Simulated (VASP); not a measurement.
Write the native input for VASP 6.6.1 that does the following.

| Item | Value |
| --- | --- |
| Task | single point |
| Functional | revPBE |
| Dispersion | D3(BJ) |
| Potentials or basis | VASP PAW PBE potentials, release 64 (Cu_sv_GW, Ni_sv_GW, Au_sv_GW) |
| Cutoff | 820 eV |
| k mesh | 3 × 3 × 1 |
| Occupations | methfessel-paxton, width 0.012 eV |
| Spin | no spin polarisation |
| Dipole correction | no |
| Further INCAR settings | ALGO = Normal; EDIFF = 1e-06; NBANDS = 35 |

The structure of CuNiAu lies in POSCAR:

```
CuNiAu
1.0
    2.7458229106      0.0000000000      0.0000000000
   -1.3729114553      2.3779523948      0.0000000000
    0.0000000000      0.0000000000      6.3409791168
Cu Ni Au
1 1 1
Direct
    0.0000000000      0.0000000000      0.3509230000
    0.6666666667      0.3333333333      0.6512210000
    0.3333333333      0.6666666667      0.9978560000
```

These files were run (other wordings do the same):

INCAR

```
SYSTEM = CuNiAu
  PREC = Accurate
  ENCUT = 820
  EDIFF = 1E-6
  ISMEAR = 1
  SIGMA = 0.012
  LREAL = .False.
  LASPH = .True.
  NELM = 120
  ALGO = Normal
  ISIF = 2
  LWAVE = .False.
  LCHARG = .True.
  GGA = RE
  IVDW = 12
  LELF = .True.
  LVHAR = .True.
  NBANDS = 35
  GGA_COMPAT = .False.
```

KPOINTS

```
Automatic mesh
0
Gamma
  3 3 1
  0 0 0
```

Potentials or basis: VASP PAW PBE potentials, release 64 (Cu_sv_GW, Ni_sv_GW, Au_sv_GW).

Launch:

```console
$ cat potpaw_PBE.64/Cu_sv_GW/POTCAR potpaw_PBE.64/Ni_sv_GW/POTCAR potpaw_PBE.64/Au_sv_GW/POTCAR > POTCAR
$ mpirun -np 1 vasp_std > vasp.out
```

Results of the run:

```
Pressure                   : -8.0 GPa
Largest force              : 0.138 eV/Å
Band gap on the k mesh     : zero (bands 28 and 29 overlap by 2.81 eV)
Dispersion energy per atom : -1.047 eV
```

Caveat: the k points lie up to 0.99 Å⁻¹ apart, too coarse for converged energies and pressures of a metal; the dispersion term is far too large for a dense solid, which distorts pressure and volume; the PAW data sets were made with another functional, which shifts forces and pressure a little; spin-orbit coupling is left out, which moves the levels of the heavy elements.

It took 31 s on 1 thread of Intel(R) Xeon(R) Platinum 8259CL CPU @ 2.50GHz (Skylake/Cascade Lake), with other jobs on the host, peak memory 0.23 GiB.
